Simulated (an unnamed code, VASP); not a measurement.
One calculation of TiC, two programs

```
Ti C
1.0
     2.14669    2.14669    0.00000
    -2.14669    2.14669    0.00000
     0.00000    0.00000    4.29337
Ti C
2 2
Direct
  0.00000 0.00000 0.00000
  0.50000 0.50000 0.50000
  0.50000 0.50000 0.00000
  0.00000 0.00000 0.50000
```

Alike in both runs: task single point; functional PBEsol; k mesh 18 × 18 × 12; occupations gaussian, width 0.1 eV; no spin polarisation.

```csv
,VASP,unnamed code
version,VASP 6.6.1,unnamed code
potentials or method,"VASP PAW PBE potentials, release 64 (Ti_sv, C)","scalar-relativistic, plane waves, PAW"
plane-wave cutoff (eV),520,420
valence electrons in the cell,32,32
```

```csv
,VASP,unnamed code,unnamed code less VASP
gap on the k mesh at the Fermi level (eV),none,none,-
pressure (GPa),0.2,0.0,-0.25
```

VASP's potentials were made for PBE, not for PBEsol. A gap of «none» marks a metal or a gap that the smearing closes. The functional is the same, so the differences come from potentials, cutoffs and numerics.

Time and hardware:

|  | VASP | unnamed code |
| --- | --- | --- |
| wall time | not given | 18 s |
| run on | 1 core | 1 thread |
| processor | Intel Xeon Platinum 8259CL (Skylake/Cascade Lake) | Intel Xeon Platinum 8259CL (Skylake/Cascade Lake) |
| launch command | `mpirun -np 1 vasp_std > vasp.out` | `dft run input.yaml --threads 1 --pin off --max-ram 2560MiB --backend cpu --events-out ev --progress --plain --runs-dir out` |

Each time is that of a single run on a shared host, so it is rough. A time includes anything else that the run computed. The unnamed code was a development build. These times show the scale of the cost.
